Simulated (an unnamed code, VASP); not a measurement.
# Hf4Pt: VASP beside the unnamed code

The input INCAR:

```
SYSTEM = Hf4Pt
PREC     = Accurate       ! precision mode
ENCUT    = 600            ! plane-wave cutoff, eV
EDIFF    = 1E-7           ! SCF threshold, eV
ISMEAR   = 0              ! smearing method
SIGMA    = 0.1            ! smearing width, eV
LREAL    = .False.        ! projectors in reciprocal space
LASPH    = .True.         ! aspherical terms in the spheres
NELM     = 80             ! most SCF steps
ALGO     = Fast           ! electronic algorithm
ISIF     = 3              ! what is computed and relaxed
LWAVE    = .False.        ! write WAVECAR
LCHARG   = .False.        ! write CHGCAR
GGA      = PE             ! functional
IBRION   = 2              ! ionic algorithm
NSW      = 100            ! ionic steps
EDIFFG   = -0.01          ! ionic threshold
```

Contents of KPOINTS:

```
Automatic mesh
0
Gamma
  12 12 8
  0 0 0
```

File POSCAR:

```
Hf4Pt
1.0
    4.8514678761      0.0000000000      0.0000000000
   -2.4257339380      4.2014944263      0.0000000000
    0.0000000000      0.0000000000      5.5844246895
Hf Pt
4 1
Direct
    0.3333333333      0.6666666667      0.7542884944
    0.3333333333      0.6666666667      0.2457115056
    0.6666666667      0.3333333333      0.2457115056
    0.6666666667      0.3333333333      0.7542884944
    0.0000000000      0.0000000000      0.0000000000
```

Input for the unnamed code:

```yaml
crystal:
  lattice:
    - [4.8514678761, 0.0, 0.0]
    - [-2.425733938, 4.2014944263, 0.0]
    - [0.0, 0.0, 5.5844246895]
  atoms:
    - { symbol: Hf, position: [0.3333333333, 0.6666666667, 0.7542884944] }
    - { symbol: Hf, position: [0.3333333333, 0.6666666667, 0.2457115056] }
    - { symbol: Hf, position: [0.6666666667, 0.3333333333, 0.2457115056] }
    - { symbol: Hf, position: [0.6666666667, 0.3333333333, 0.7542884944] }
    - { symbol: Pt, position: [0.0, 0.0, 0.0] }
basis:
  ecutwfc: 420
kpoints:
  mp_grid: { grid: [12, 12, 8] }
hamiltonian:
  xc: pbe
scf:
  occupations: { method: gaussian, width: 0.1 }
output:
  forces: true
  stress: true
  eigenvalues: true
  write_density: true
  write_potential: true
  elf: true
  volumetric_format: npy
relax:
  adjacent_minimum: "off"
  f_tol: 0.01
  max_steps: 80
  cell: { stress_tol: 0.05 }
```

Alike in both runs: task relaxation of cell and atoms; functional PBE; k mesh 12 × 12 × 8; occupations gaussian, width 0.1 eV; no spin polarisation.

```csv
,VASP,unnamed code
version,VASP 6.6.1,unnamed code
potentials or method,"VASP PAW PBE potentials, release 64 (Hf_pv, Pt)","scalar-relativistic, plane waves, PAW"
plane-wave cutoff (eV),600,420
valence electrons in the cell,50,122
```

|  | VASP | unnamed code | unnamed code less VASP |
| --- | --- | --- | --- |
| gap on the k mesh at the Fermi level, each at its own relaxed structure (eV) | none | none | - |
| relaxed volume (Å³/atom) | 22.63 | 22.77 | +0.138 |
| relaxed length of the cell vector where the two differ most in proportion (Å) | 4.843 | 4.853 | +0.0102 |

A gap of «none» marks a metal or a gap that the smearing closes. VASP's potentials hold 50 valence electrons a cell and the unnamed code's 122, so a difference there can come from the potentials and not from the codes.

Neither program's run includes spin-orbit coupling.

Run times:

- unnamed code: 135 s of wall time on 1 thread of an Intel Xeon Platinum 8488C (Sapphire Rapids), started by `dft run input.yaml --threads 1 --pin off --max-ram 2560MiB --backend cpu --events-out ev --progress --plain --runs-dir out`.

Each time is that of a single run on a host shared with other jobs, which can slow it. The unnamed code's time covers its whole relaxation, of 4 steps. The unnamed code was a development build.
